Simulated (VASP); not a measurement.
**In3Se: single point with PBEsol**

Crystal: In3Se.

```xyz
4
Lattice="4.7937 -0.0010 0.0036 -0.0010 4.8027 -0.0168 0.0036 -0.0168 4.7743" Properties=species:S:1:pos:R:3 pbc="T T T"
In   -0.0069    2.4217    2.3328
In    2.3587   -0.0267    2.3523
In    2.3954    2.3915   -0.0234
Se   -0.0288   -0.0168   -0.0495
```

* Program: VASP 6.6.1
* Task: single point
* Functional: PBEsol
* Potentials or basis: VASP PAW PBE potentials, release 64 (In_d, Se)
* Cutoff: 520 eV
* k mesh: 2 × 2 × 2
* Occupations: gaussian, width 0.1 eV
* Spin: no spin polarisation

| Property | Result |
| --- | --- |
| Pressure | 0.5 GPa |
| Largest force | 0.152 eV/Å |

Forces on the atoms (eV/Å):
```
In   0.023  0.048  0.035
In  -0.007  0.062  0.048
In   0.057 -0.022  0.017
Se  -0.073 -0.088 -0.099
```

Stress tensor (GPa, compression positive):
```
0.65 0.01 0.00
0.01 0.73 0.00
0.00 0.00 0.21
```

Levels at points of the mesh, in eV from the Fermi level:
```tsv
k point	band 18	band 19	band 20	band 21	band 22	band 23	band 24	band 25	band 26	band 27
(0.00, 0.00, 0.00)	-2.75	-2.74	-2.70	-1.96	-1.90	1.48	1.52	1.56	4.49	4.53
(0.50, 0.00, 0.00)	-4.67	-1.80	-1.74	-1.40	-0.47	0.09	0.16	1.79	3.96	4.12
(0.00, 0.50, 0.00)	-4.66	-1.78	-1.76	-1.39	-0.47	0.11	0.15	1.81	3.95	4.18
(0.50, 0.50, 0.00)	-5.57	-5.51	-1.20	-0.47	-0.10	-0.09	1.56	2.02	2.14	2.16
(0.00, 0.00, 0.50)	-4.67	-1.78	-1.76	-1.42	-0.48	0.11	0.13	1.77	3.98	4.15
(0.50, 0.00, 0.50)	-5.54	-5.49	-1.22	-0.50	-0.15	-0.14	1.48	1.96	2.12	2.14
(0.00, 0.50, 0.50)	-5.53	-5.46	-1.21	-0.49	-0.14	-0.12	1.51	1.93	2.14	2.17
(0.50, 0.50, 0.50)	-4.12	-4.07	-3.63	-3.62	-3.61	-3.17	3.55	3.59	3.64	8.10
```

Wall time 38 s on 1 thread of Intel(R) Xeon(R) Platinum 8259CL CPU @ 2.50GHz (Skylake/Cascade Lake), on a shared host, peak memory 0.21 GiB.

Caveat: the k points lie up to 0.66 Å⁻¹ apart; the PAW data sets were made with another functional, which shifts forces and pressure a little; spin-orbit coupling is left out, which moves the levels of the heavy elements.
